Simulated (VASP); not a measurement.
# RaS (P-6m2) in VASP: further runs, part 2 of 2

VASP 6.6.1. The steps go on from the part before.

## 3. Single point, PBE

This run uses another cell than the first one, of 35.80 Å³/atom.

INCAR

```
SYSTEM = RaS
PREC     = Accurate       ! precision mode
ENCUT    = 500            ! plane-wave cutoff, eV
EDIFF    = 1E-6           ! SCF threshold, eV
ISMEAR   = 0              ! smearing method
SIGMA    = 0.05           ! smearing width, eV
LREAL    = .False.        ! projectors in reciprocal space
LASPH    = .True.         ! aspherical terms in the spheres
NELM     = 120            ! most SCF steps
ALGO     = Normal         ! electronic algorithm
ISIF     = 2              ! what is computed and relaxed
LWAVE    = .False.        ! write WAVECAR
LCHARG   = .False.        ! write CHGCAR
GGA      = PE             ! functional
NBANDS   = 15             ! bands
GGA_COMPAT= .False.
```

KPOINTS

```
regular mesh
0
Gamma
  6 6 6
  0 0 0
```

POSCAR

```
RaS
1.0
    4.4964037249     -0.0000000001      0.0000000000
   -2.2482018623      3.8939998515      0.0000000000
    0.0000000000      0.0000000000      4.0892552427
Ra S
1 1
Direct
    0.0000000000      0.0000000000      0.0000000000
    0.6666666667      0.3333333333      0.5000000000
```

Potentials or basis: VASP PAW PBE potentials, release 64 (Ra_sv, S).

Run with:

```
cat potpaw_PBE.64/Ra_sv/POTCAR potpaw_PBE.64/S/POTCAR > POTCAR
mpirun -np 1 vasp_std > vasp.out
```

OUTCAR:

```text
SYSTEM = RaS
   PREC = Accurate
   ENCUT = 500
   EDIFF = 1E-6
   ISMEAR = 0
   LREAL = .False.
   LASPH = .True.
   NELM = 120
   ISIF = 2
   GGA = PE

 ion  position               nearest neighbor table
   1  0.000  0.000  0.000-
   2  0.667  0.333  0.500-

  LATTYP: Found a hexagonal cell.
 ALAT       =     4.4964037249
 C/A-ratio  =     0.9094501946

  Lattice vectors:

 A1 = (   4.4964037249,  -0.0000000001,   0.0000000000)
 A2 = (  -2.2482018623,   3.8939998515,   0.0000000000)
 A3 = (   0.0000000000,   0.0000000000,   4.0892552427)

Analysis of symmetry for initial positions (statically):
=====================================================================
 Subroutine PRICEL returns:
 Original cell was already a primitive cell.

 Routine SETGRP: Setting up the symmetry group for a
 hexagonal supercell.

 Subroutine GETGRP returns: Found 12 space group operations
 (whereof 12 operations were pure point group operations)
 out of a pool of 24 trial point group operations.

The static configuration has the point symmetry D_3h.

Analysis of symmetry for dynamics (positions and initial velocities):
=====================================================================
 Subroutine PRICEL returns:
 Original cell was already a primitive cell.

 Routine SETGRP: Setting up the symmetry group for a
 hexagonal supercell.

 Subroutine GETGRP returns: Found 12 space group operations
 (whereof 12 operations were pure point group operations)
 out of a pool of 24 trial point group operations.

The dynamic configuration has the point symmetry D_3h.

 Subroutine INISYM returns: Found 12 space group operations
 (whereof 12 operations are pure point group operations),
 and found     1 'primitive' translations

----------------------------------------------------------------------------------------

                                     Primitive cell

  volume of cell :      71.5988
[... 117 lines left out ...]
   IVDW    =     0    specifies the selected vdW correction
   LEPSILON=     F    determine dielectric tensor
   LRPA    =     F    only Hartree local field effects (RPA)
 non-spin polarized calculation
 Gauss-broadening in eV      SIGMA  =   0.05
  energy-cutoff  :      500.00
  volume of cell :       71.60
 maximum number of plane-waves:      1838
 NGX is ok and might be reduce to    36
   NGX = 17   NGY = 17   NGZ = 15

 number of electron      15.9999999 magnetization

 Free energy of the ion-electron system (eV)
  ---------------------------------------------------
  ext. energy  EPLUGINS =         0.00000000
  ---------------------------------------------------
  free energy    TOTEN  =        -9.11688031 eV

  energy without entropy =       -9.11688031  energy(sigma->0) =       -9.11688031

 E-fermi :   2.9059     XC(G=0):  -8.6053

 val. band max:        2.6629337244   @ k =   0.0000   0.0000   0.0000
 cond. band min:       4.6863881953   @ k =   0.0000   0.0000   0.0000
 fundamental gap:      2.0234544709
 Fermi energy:         2.9059174736

 k-point     1 :       0.0000    0.0000    0.0000
  band No.  band energies     occupation
      1     -25.9315      2.00000
      2      -7.9538      2.00000
      3      -7.5406      2.00000
      4      -7.5406      2.00000
      5      -7.3767      2.00000
      6       1.9347      2.00000
      7       1.9347      2.00000
      8       2.6629      2.00000
      9       4.6864      0.00000
     10       5.2464      0.00000
     11       8.3886      0.00000
     12       8.3886      0.00000
     13       9.9076      0.00000
     14       9.9076      0.00000
[... 401 lines left out ...]
      2      -8.7372      2.00000
      3      -7.9003      2.00000
      4      -7.5213      2.00000
      5      -7.0039      2.00000
      6       1.0830      2.00000
      7       1.6111      2.00000
      8       1.7633      2.00000
      9       6.0003      0.00000
     10       7.2687      0.00000
     11       8.6796      0.00000
     12       9.3409      0.00000
     13      10.2789      0.00000
     14      10.9009      0.00000
     15      12.1681      0.00000

 [... further k-points ...]

------------------------ aborting loop because EDIFF is reached ----------------------------------------

  FORCE on cell =-STRESS in cart. coord.  units (eV):
  Direction    XX          YY          ZZ          XY          YZ          ZX
  --------------------------------------------------------------------------------------
  -------------------------------------------------------------------------------------
  Total       -0.0380884     -0.0380884     -0.0081984     -0.0000000     -0.0000000      0.0000000
  in kB       -0.8523101     -0.8523101     -0.1834578     -0.0000000     -0.0000000      0.0000000
  external PRESSURE =      -0.6293593 kB  Pullay stress =       0.0000000 kB

 VOLUME and BASIS-vectors are now :
 -----------------------------------------------------------------------------
  energy-cutoff  :      500.00
  volume of cell :       71.60
      direct lattice vectors                 reciprocal lattice vectors
     4.496403725 -0.000000000  0.000000000     0.222399958  0.128402676  0.000000000
    -2.248201862  3.893999851  0.000000000     0.000000000  0.256805351  0.000000000
     0.000000000  0.000000000  4.089255243     0.000000000  0.000000000  0.244543307

 POSITION                                       TOTAL-FORCE (eV/Angst)
 -----------------------------------------------------------------------------------
      0.00000      0.00000      0.00000        -0.000000      0.000000      0.000000
      2.24820      1.29800      2.04463         0.000000     -0.000000      0.000000
 -----------------------------------------------------------------------------------
    total drift:                               -0.000000      0.000000     -0.000000

  FREE ENERGIE OF THE ION-ELECTRON SYSTEM (eV)
  ---------------------------------------------------
  free  energy   TOTEN  =        -9.1168803094 eV

  energy  without entropy=       -9.1168803094  energy(sigma->0) =       -9.11688031
```

OSZICAR:

```text
N       E                     dE             d eps       ncg     rms          rms(c)
DAV:   1     0.107341676397E+03    0.10734E+03   -0.60731E+03   840   0.886E+02
DAV:   2    -0.351206495232E+00   -0.10769E+03   -0.99369E+02  1064   0.183E+02
DAV:   3    -0.962114228200E+01   -0.92699E+01   -0.91671E+01  1225   0.600E+01
DAV:   4    -0.985522595006E+01   -0.23408E+00   -0.23376E+00  1258   0.117E+01
DAV:   5    -0.986434763767E+01   -0.91217E-02   -0.91212E-02  1367   0.181E+00    0.931E+00
DAV:   6    -0.913027801635E+01    0.73407E+00   -0.11100E+00  1071   0.538E+00    0.618E+00
DAV:   7    -0.910549618278E+01    0.24782E-01   -0.36872E-01  1156   0.308E+00    0.526E+00
DAV:   8    -0.911057244577E+01   -0.50763E-02   -0.32594E-02  1270   0.109E+00    0.302E+00
DAV:   9    -0.911634197122E+01   -0.57695E-02   -0.10840E-02   896   0.697E-01    0.621E-01
DAV:  10    -0.911613079179E+01    0.21118E-03   -0.30857E-04  1190   0.129E-01    0.191E-01
DAV:  11    -0.911683648125E+01   -0.70569E-03   -0.65631E-04   903   0.150E-01    0.848E-02
DAV:  12    -0.911687317806E+01   -0.36697E-04   -0.35291E-05  1085   0.354E-02    0.933E-02
DAV:  13    -0.911687978218E+01   -0.66041E-05   -0.14190E-05   952   0.238E-02    0.857E-03
DAV:  14    -0.911688030935E+01   -0.52717E-06   -0.13068E-06  1133   0.771E-03
   1 F= -.91168803E+01 E0= -.91168803E+01  d E =-.723521E-14
```

stdout:

```text
POSCAR found type information on POSCAR RaS
 POSCAR found :  2 types and       2 ions
 scaLAPACK will be used
 LDA part: xc-table for (Slater+PW92), standard interpolation
 POSCAR, INCAR and KPOINTS ok, starting setup
 FFT: planning ... GRIDC
 FFT: planning ... GRID_SOFT
 FFT: planning ... GRID
 WAVECAR not read
 entering main loop
```

Wall time 22 s (1 thread of AMD EPYC 9R45 (Zen 5), shared host); peak memory 0.18 GiB.

Results:

| Quantity | Value |
| --- | --- |
| Free energy | -9.1169 eV |
| Pressure | -0.1 GPa |
| Band gap on the k mesh | 2.02 eV |

Levels at points of the mesh, in eV from the valence-band top:
```tsv
k point	band 4	band 5	band 6	band 7	band 8	band 9	band 10	band 11	band 12	band 13
(0.00, 0.00, 0.00)	-10.20	-10.04	-0.73	-0.73	0.00	2.02	2.58	5.73	5.73	7.24
(0.50, 0.00, 0.00)	-9.92	-9.22	-1.91	-0.63	-0.37	2.45	5.39	6.09	6.44	6.57
(0.00, 0.00, 0.50)	-10.08	-8.90	-2.40	-0.69	-0.69	4.30	4.30	4.51	5.02	5.02
(0.50, 0.00, 0.50)	-10.22	-10.05	-1.41	-1.16	-1.01	3.76	4.93	7.54	7.55	8.12
```

Caveat: spin-orbit coupling is left out, which moves the levels of the heavy elements. A k mesh can miss the band edges.
